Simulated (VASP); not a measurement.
# SnHSeS in VASP: further runs

Runs on SnHSeS. Level: PBE+D3(BJ). Tasks: single point.

All numbers are computed with VASP 6.6.1; they aren't measurements. Logs are shortened: lines on timing, memory, paths and dates and some standing lists are left out, and cuts for length are marked.

## 1. The cell of the first run

The cell holds a slab with vacuum, 4 atoms: a = 3.670 Å, b = 3.670 Å, c = 20.333 Å, α = 90.00°, β = 90.00°, γ = 120.00°.

## 2. Single point, PBE+D3(BJ), collinear spin

Contents of INCAR:

```
SYSTEM = SnHSeS
PREC = Accurate ; ENCUT = 400
EDIFF = 1E-6 ; ISMEAR = 0
SIGMA = 0.05 ; LREAL = .False.
LASPH = .True. ; NELM = 200
ALGO = Normal ; ISIF = 2
LWAVE = .False. ; LCHARG = .False.
ISPIN = 2 ; MAGMOM = 0 0 0 1
LORBIT = 11 ; LDIPOL = .True.
IDIPOL = 3 ; DIPOL = 0.5 0.5 0.302
GGA = PE ; IVDW = 12
NBANDS = 26 ; GGA_COMPAT = .False.
NELMDL = -8
```

Contents of KPOINTS:

```
regular mesh
0
Gamma
  9 9 1
  0 0 0
```

Contents of POSCAR:

```
SnHSeS
1.0
    3.6702597540      0.0000000000      0.0000000000
   -1.8351298770      3.1785381854      0.0000000000
    0.0000000000      0.0000000000     20.3330043968
Sn S Se H
1 1 1 1
Direct
    0.0000000000      0.0000000000      0.2826327887
    0.3333333333      0.6666666667      0.3606453947
    0.3333333333      0.6666666667      0.1967244939
    0.5555555556      0.4444444444      0.3680225633
```

Potentials or basis: VASP PAW PBE potentials, release 64 (Sn_d, S, Se, H).

The run is started by

```sh
$ cat potpaw_PBE.64/Sn_d/POTCAR potpaw_PBE.64/S/POTCAR potpaw_PBE.64/Se/POTCAR potpaw_PBE.64/H/POTCAR > POTCAR
$ mpirun -np 1 vasp_std > vasp.out
```

OUTCAR:

```text
SYSTEM = SnHSeS
   PREC = Accurate
   ENCUT = 400
   EDIFF = 1E-6
   ISMEAR = 0
   LREAL = .False.
   LASPH = .True.
   NELM = 200
   ISIF = 2
   ISPIN = 2
   LORBIT = 11
   GGA = PE
   IVDW = 12
   NELMDL = -8
 IVDW          = 12

 ion  position               nearest neighbor table
   1  0.000  0.000  0.283-   2 2.65   2 2.65   2 2.65   3 2.75   3 2.75   3 2.75
   2  0.333  0.667  0.361-   4 1.42   1 2.65   1 2.65   1 2.65
   3  0.333  0.667  0.197-   1 2.75   1 2.75   1 2.75
   4  0.556  0.444  0.368-   2 1.42

  LATTYP: Found a hexagonal cell.
 ALAT       =     3.6702597540
 C/A-ratio  =     5.5399360698

  Lattice vectors:

 A1 = (   3.6702597540,   0.0000000000,   0.0000000000)
 A2 = (  -1.8351298770,   3.1785381854,   0.0000000000)
 A3 = (   0.0000000000,   0.0000000000,  20.3330043968)

Analysis of symmetry for initial positions (statically):
=====================================================================
 Subroutine PRICEL returns:
 Original cell was already a primitive cell.

 Routine SETGRP: Setting up the symmetry group for a
 hexagonal supercell.

 Subroutine GETGRP returns: Found  2 space group operations
 (whereof  2 operations were pure point group operations)
 out of a pool of 24 trial point group operations.

The static configuration has the point symmetry C_1h.

Analysis of symmetry for dynamics (positions and initial velocities):
=====================================================================
 Subroutine PRICEL returns:
 Original cell was already a primitive cell.

 Routine SETGRP: Setting up the symmetry group for a
 hexagonal supercell.

 Subroutine GETGRP returns: Found  2 space group operations
 (whereof  2 operations were pure point group operations)
 out of a pool of 24 trial point group operations.

The dynamic configuration has the point symmetry C_1h.

Analysis of structural, dynamic, and magnetic symmetry:
=====================================================================
 Subroutine PRICEL returns:
 Original cell was already a primitive cell.

 Routine SETGRP: Setting up the symmetry group for a
 hexagonal supercell.

 Subroutine GETGRP returns: Found  2 space group operations
 (whereof  2 operations were pure point group operations)
 out of a pool of 24 trial point group operations.

The overall configuration has the point symmetry C_1h.

 Subroutine INISYM returns: Found  2 space group operations
 (whereof  2 operations are pure point group operations),
 and found     1 'primitive' translations

----------------------------------------------------------------------------------------

                                     Primitive cell

  volume of cell :     237.2061

  direct lattice vectors                    reciprocal lattice vectors
     3.670259754  0.000000000  0.000000000     0.272460280  0.157305016  0.000000000
    -1.835129877  3.178538185  0.000000000     0.000000000  0.314610032  0.000000000
     0.000000000  0.000000000 20.333004397     0.000000000  0.000000000  0.049181123

  length of vectors
     3.670259754  3.670259754 20.333004397     0.314610032  0.314610032  0.049181123

  position of ions in fractional coordinates (direct lattice)
     0.000000000  0.000000000  0.282632789
     0.333333333  0.666666667  0.360645395
     0.333333333  0.666666667  0.196724494
     0.555555556  0.444444444  0.368022563

  ion indices of the primitive-cell ions
   primitive index   ion index
                 1           1
                 2           2
                 3           3
                 4           4

----------------------------------------------------------------------------------------

 KPOINTS: regular mesh

Automatic generation of k-mesh.
 Grid dimensions read from file:
 generate k-points for:    9    9    1

 Generating k-lattice:

  Cartesian coordinates                     Fractional coordinates (reciprocal lattice)
     0.030273364  0.017478335  0.000000000     0.111111111 -0.000000000  0.000000000
     0.000000000  0.034956670  0.000000000     0.000000000  0.111111111  0.000000000
     0.000000000  0.000000000  0.049181123     0.000000000  0.000000000  1.000000000

  Length of vectors
     0.034956670  0.034956670  0.049181123

  Shift w.r.t. Gamma in fractional coordinates (k-lattice)
     0.000000000  0.000000000  0.000000000

 Subroutine IBZKPT returns following result:
 ===========================================

 Found     25 irreducible k-points:

 Following reciprocal coordinates:
            Coordinates               Weight
  0.000000  0.000000  0.000000      1.000000
  0.111111  0.000000  0.000000      4.000000
 -0.111111  0.111111  0.000000      2.000000
  0.222222  0.000000  0.000000      4.000000
 -0.222222  0.222222  0.000000      2.000000
  0.333333  0.000000  0.000000      4.000000
[... 16 lines left out ...]
 -0.222222 -0.444444  0.000000      4.000000
  0.444444  0.333333  0.000000      4.000000
   k-points           NKPTS =     25   k-points in BZ     NKDIM =     25   number of bands    NBANDS=     26
   number of dos      NEDOS =    301   number of ions     NIONS =      4
   total plane-waves  NPLWV =  80640
   dimension x,y,z NGX =    24 NGY =   24 NGZ =  140
   dimension x,y,z NGXF=    48 NGYF=   48 NGZF=  280
   ions per type =               1   1   1   1
   NGX,Y,Z   is equivalent  to a cutoff of  10.87, 10.87, 11.45 a.u.
   NGXF,Y,Z  is equivalent  to a cutoff of  21.74, 21.74, 22.89 a.u.
 SYSTEM =  SnHSeS
   PREC   = accura    normal or accurate (medium, high low for compatibility)
   ISTART =      0    job   : 0-new  1-cont  2-samecut
   ICHARG =      2    charge: 1-file 2-atom 10-const
   ISPIN  =      2    spin polarized calculation?
   LNONCOLLINEAR =      F non collinear calculations
   LSORBIT =      F    spin-orbit coupling
   LASPH  =      T    aspherical Exc in radial PAW
   ENCUT  =  400.0 eV  29.40 Ry    5.42 a.u.   5.99  5.99 33.16*2*pi/ulx,y,z
   NELM   =    200;   NELMIN=  2; NELMDL= -8     # of ELM steps
   EDIFF  = 0.1E-05   stopping-criterion for ELM
   LREAL  =      F    real-space projection
   EDIFFG = 0.1E-04   stopping-criterion for IOM
   NSW    =      0    number of steps for IOM
   IBRION =     -1    ionic relax: 0-MD 1-quasi-New 2-CG
   NFREE  =      0    steps in history (QN), initial steepest desc. (CG)
   ISIF   =      2    stress and relaxation
   ISYM   =      2    0-nonsym 1-usesym 2-fastsym
   POTIM  = 0.5000    time-step for ionic-motion
   TEBEG  =    0.0;   TEEND  =   0.0 temperature during run
   PSTRESS=    0.0 pullay stress
   NELECT =      27.0000    total number of electrons
   NUPDOWN=      -1.0000    fix difference up-down
   EMIN   =  10.00;   EMAX   =-10.00  energy-range for DOS
   EFERMI =   0.00;   METHOD = LEGACY
   ISMEAR =     0;   SIGMA  =   0.05  broadening in eV -4-tet -1-fermi 0-gaus
   EFERMI_NEDOS =   21; number of points for ismear=-14 and -15
   IALGO  =     38    algorithm
   IMIX   =      4    mixing-type and parameters
     AMIX     =   0.40;   BMIX     =  1.00
     AMIX_MAG =   1.60;   BMIX_MAG =  1.00
  volume/ion in A,a.u.               =      59.30       400.19
  Fermi-wavevector in a.u.,A,eV,Ry     =   0.793391  1.499292  8.564458  0.629470
  Thomas-Fermi vector in A             =   1.899318
   LORBIT       =     11    0 simple, 1 ext, 2 COOP (PROOUT), +10 PAW based schemes
   GGA     = PE    functional components
   LHFCALC =     F    Hartree Fock is set to
   AEXX    =    0.0000 exact exchange contribution
   IVDW    =    12    specifies the selected vdW correction
   LEPSILON=     F    determine dielectric tensor
   LRPA    =     F    only Hartree local field effects (RPA)
 spin polarized calculation
 Gauss-broadening in eV      SIGMA  =   0.05
  energy-cutoff  :      400.00
  volume of cell :      237.21
 maximum number of plane-waves:      4344
   NGX = 11   NGY = 11   NGZ = 67

 dipolmoment           0.000000      0.000000      0.000016 electrons x Angstroem

 number of electron      27.0000011 magnetization       0.0000839

 dipolmoment           0.000000      0.000000     -0.046227 electrons x Angstroem

 Free energy of the ion-electron system (eV)
  ---------------------------------------------------
  ext. energy  EPLUGINS =         0.00000000
  ---------------------------------------------------
  free energy    TOTEN  =       -14.12037060 eV

  energy without entropy =      -14.11649864  energy(sigma->0) =      -14.11843462

 E-fermi :  -1.9436     XC(G=0):  -3.5287

 val. band max:       -1.9536146754   @ k =   0.0000   0.0000   0.0000
 cond. band min:      -1.9386528828   @ k =  -0.2222   0.4444   0.0000
 fundamental gap:      0.0149617926
 Fermi energy:        -1.9436453971

 spin component 1

 k-point     1 :       0.0000    0.0000    0.0000
  band No.  band energies     occupation
      1     -23.6153      1.00000
      2     -23.6080      1.00000
      3     -23.5641      1.00000
      4     -23.5452      1.00000
      5     -23.5445      1.00000
      6     -17.3612      1.00000
[... 661 lines left out ...]
     24       7.2570      0.00000
     25       7.5421      0.00000

 [... further k-points ...]

 spin component 2

 k-point     1 :       0.0000    0.0000    0.0000
  band No.  band energies     occupation
      1     -23.6153      1.00000
      2     -23.6080      1.00000
      3     -23.5641      1.00000
      4     -23.5452      1.00000
      5     -23.5445      1.00000
      6     -17.3612      1.00000
[... 661 lines left out ...]
     24       7.2632      0.00000
     25       7.5451      0.00000

 [... further k-points ...]

 [bands above 25 left out]

------------------------ aborting loop because EDIFF is reached ----------------------------------------

 vacuum level on the upper side and lower side of the slab       (xc-potential included)        -0.349         0.348

 Edisp (eV)   -0.82679

 E8    (eV) :    -0.3599

  FORCE on cell =-STRESS in cart. coord.  units (eV):
  Direction    XX          YY          ZZ          XY          YZ          ZX
  --------------------------------------------------------------------------------------
  -------------------------------------------------------------------------------------
  Total       2.30616     2.88972     5.21385     0.50537    -0.41454     0.71801
  in kB      15.57667    19.51823    35.21626     3.41349    -2.79996     4.84967
  external pressure =       23.44 kB  Pullay stress =        0.00 kB

 VOLUME and BASIS-vectors are now :
 -----------------------------------------------------------------------------
  energy-cutoff  :      400.00
  volume of cell :      237.21
      direct lattice vectors                 reciprocal lattice vectors
     3.670259754  0.000000000  0.000000000     0.272460280  0.157305016  0.000000000
    -1.835129877  3.178538185  0.000000000     0.000000000  0.314610032  0.000000000
     0.000000000  0.000000000 20.333004397     0.000000000  0.000000000  0.049181123

 POSITION                                       TOTAL-FORCE (eV/Angst)
 -----------------------------------------------------------------------------------
      0.00000      0.00000      5.74677        -0.546166      0.315329     -3.070053
     -0.00000      2.11903      7.33300         0.850719     -0.491163      2.299414
     -0.00000      2.11903      4.00000         0.029693     -0.017144     -0.090046
      1.22342      1.41268      7.48300        -0.334246      0.192977      0.860685
 -----------------------------------------------------------------------------------
    total drift:                                0.000040     -0.000023     -0.001134

  FREE ENERGIE OF THE ION-ELECTRON SYSTEM (eV)
  ---------------------------------------------------
  free  energy   TOTEN  =       -14.9471587511 eV

  energy  without entropy=      -14.9432867973  energy(sigma->0) =      -14.94522277

 vacuum level on the upper side and lower side of the slab         3.014         3.730

 total charge

# of ion       s       p       d       tot
------------------------------------------
    1        1.234   0.940  10.071  12.245
    2        1.355   2.373   0.000   3.728
    3        1.490   2.276   0.029   3.795
    4        0.520   0.033   0.000   0.554
--------------------------------------------------
tot          4.599   5.623  10.099  20.321

 magnetization (x)

# of ion       s       p       d       tot
------------------------------------------
    1        0.000   0.000   0.000   0.000
    2        0.000   0.000   0.000   0.000
    3        0.000   0.000   0.000   0.000
    4        0.000   0.000   0.000   0.000
--------------------------------------------------
tot          0.000   0.000   0.000   0.000
```

Run time: 8.3 min. Hardware: 1 thread of Oxide Virtual Turin-like, shared host; peak memory 0.41 GiB.

Results:

- Free energy: -14.9472 eV
- Largest force: 3.134 eV/Å
- Net moment: 0.00 μB per cell
- Valence electrons inside the program's atomic spheres: Sn 12.24; S 3.73; Se 3.79; H 0.55
- Dispersion energy per atom: -0.207 eV

Forces on the atoms (eV/Å):
```
Sn  -0.546  0.315 -3.070
S    0.851 -0.491  2.299
Se   0.030 -0.017 -0.090
H   -0.334  0.193  0.861
```

Levels at points of the mesh, in eV from the Fermi level:
Spin up:
| k point | band 11 | band 12 | band 13 | band 14 | band 15 | band 16 |
| --- | --- | --- | --- | --- | --- | --- |
| (0.00, 0.00, 0.00) | -2.17 | -0.30 | -0.01 | -0.01 | 2.00 | 3.63 |
Spin down:
| k point | band 10 | band 11 | band 12 | band 13 | band 14 | band 15 | band 16 | band 17 |
| --- | --- | --- | --- | --- | --- | --- | --- | --- |
| (0.00, 0.00, 0.00) | -2.48 | -2.17 | -0.30 | -0.01 | -0.01 | 2.00 | 3.63 | 3.83 |

Caveat: spin-orbit coupling is left out, which moves the levels of the heavy elements.

(Continued in part 2 of 2.)
